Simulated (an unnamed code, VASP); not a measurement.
# One calculation of Al, two programs

Contents of INCAR:

```
SYSTEM = Al
PREC     = Accurate       ! precision mode
ENCUT    = 520            ! plane-wave cutoff, eV
EDIFF    = 1E-6           ! SCF threshold, eV
ISMEAR   = 0              ! smearing method
SIGMA    = 0.15           ! smearing width, eV
LREAL    = .False.        ! projectors in reciprocal space
LASPH    = .True.         ! aspherical terms in the spheres
NELM     = 60             ! most SCF steps
ALGO     = Normal         ! electronic algorithm
ISIF     = 2              ! what is computed and relaxed
LWAVE    = .False.        ! write WAVECAR
LCHARG   = .True.         ! write CHGCAR
GGA      = PS             ! functional
LELF     = .True.         ! ELF
LVHAR    = .True.       
NBANDS   = 8              ! bands
```

Contents of KPOINTS:

```
Automatic mesh
0
Gamma
  20 20 20
  0 0 0
```

POSCAR

```
Al
1.0
   -1.6150869704      1.6150869704      1.6389552507
    1.6150869704     -1.6150869704      1.6389552507
    1.6150869704      1.6150869704     -1.6389552507
Al
1
Direct
    0.0000000000      0.0000000000      0.0000000000
```

Input for the unnamed code:

```yaml
crystal:
  lattice:
    - [-1.6150869704, 1.6150869704, 1.6389552507]
    - [1.6150869704, -1.6150869704, 1.6389552507]
    - [1.6150869704, 1.6150869704, -1.6389552507]
  atoms:
    - { symbol: Al, position: [0.0, 0.0, 0.0] }
basis:
  ecutwfc: 420
kpoints:
  mp_grid: { grid: [20, 20, 20] }
hamiltonian:
  xc: pbesol
scf:
  occupations: { method: gaussian, width: 0.15 }
output:
  forces: true
  stress: true
  eigenvalues: true
```

Change from the starting cell: strain +0.015 along x and y, +0.030 along z, atoms carried along.

Alike in both runs: task single point; functional PBEsol; k mesh 20 × 20 × 20; occupations gaussian, width 0.15 eV; no spin polarisation.

|  | VASP | unnamed code |
| --- | --- | --- |
| version | VASP 6.6.1 | unnamed code |
| potentials or method | VASP PAW PBE potentials, release 64 (Al) | scalar-relativistic, plane waves, PAW |
| plane-wave cutoff (eV) | 520 | 420 |
| valence electrons in the cell | 3 | 3 |

```tsv
	VASP	unnamed code	unnamed code less VASP
gap on the k mesh at the Fermi level (eV)	none	none	-
pressure (GPa)	-2.1	-2.1	-0.05
traceless stress, the component that is largest in VASP (GPa)	0.37	0.37	-0.002
```

VASP's potentials were made for PBE, not for PBEsol. A gap of «none» marks a metal or a gap that the smearing closes.

Run times:

- unnamed code: 2.5 s of wall time on 1 thread of an Intel Xeon Platinum 8488C (Sapphire Rapids), started by `dft run input.yaml --threads 1 --pin off --max-ram 2560MiB --backend cpu --events-out ev --progress --plain --runs-dir out`.

Each run was timed once on a host shared with other jobs, which can slow it. A time includes anything else that the run computed. The unnamed code was a development build. These times show the scale of the cost.
